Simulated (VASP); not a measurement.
Write the native input for VASP 6.6.1 that does the following.

```yaml
Task: electric field gradients
Functional: PBEsol
Potentials_or_basis: VASP PAW PBE potentials, release 64 (Ti_sv, B)
Cutoff: 420 eV
k_mesh: 14 × 14 × 11
Occupations: fermi-dirac, width 0.03 eV
Spin: no spin polarisation
Dipole_correction: no
Further_INCAR_settings: ALGO = Normal; EDIFF = 1e-08; NBANDS = 16
```

The structure of TiB2 lies in POSCAR:

```
TiB2
1.0
    2.9989062196      0.0000000000      0.0000000000
   -1.4994531098      2.5971289697      0.0000000000
    0.0000000000      0.0000000000      3.2284000000
Ti B
1 2
Direct
    0.0000000000      0.0000000000      0.0000000000
    0.3333333333      0.6666666667      0.5000000000
    0.6666666667      0.3333333333      0.5000000000
```

This cell differs from its parent crystal: equal xx and yy strain of -1 %.

One way to write it, as run:

INCAR

```
SYSTEM = TiB2
ALGO = Normal ; EDIFF = 1E-8
ENCUT = 420 ; GGA = PS
GGA_COMPAT = .False. ; ISIF = 2
ISMEAR = -1 ; LASPH = .True.
LCHARG = .False. ; LEFG = .True.
LREAL = .False. ; LWAVE = .False.
NBANDS = 16 ; NELM = 120
PREC = Accurate ; SIGMA = 0.03
```

KPOINTS

```
k-points
0
Gamma
  14 14 11
  0 0 0
```

Potentials or basis: VASP PAW PBE potentials, release 64 (Ti_sv, B).

Run with:

```console
$ cat potpaw_PBE.64/Ti_sv/POTCAR potpaw_PBE.64/B/POTCAR > POTCAR
$ mpirun -np 1 vasp_std > vasp.out
```

Results of the run:

```
Pressure                                : 0.6 GPa
Band gap on the k mesh                  : zero (bands 9 and 10 overlap by 0.60 eV)
Largest electric field gradient by atom : Ti +20.2; B +5.1 V/Å²
```

Caveat: the cell differs from its parent crystal (equal xx and yy strain of -1 %); the stress differs along the axes, from -5 to 3 GPa; without QUAD_EFG the Cq values of the log hold for a quadrupole moment of 1 mb, not for the nuclei; the PAW data sets were made with another functional, which shifts forces and pressure a little.

Wall time 33 s on 1 thread of Intel Xeon 8481C, on a shared host, peak memory 0.16 GiB.
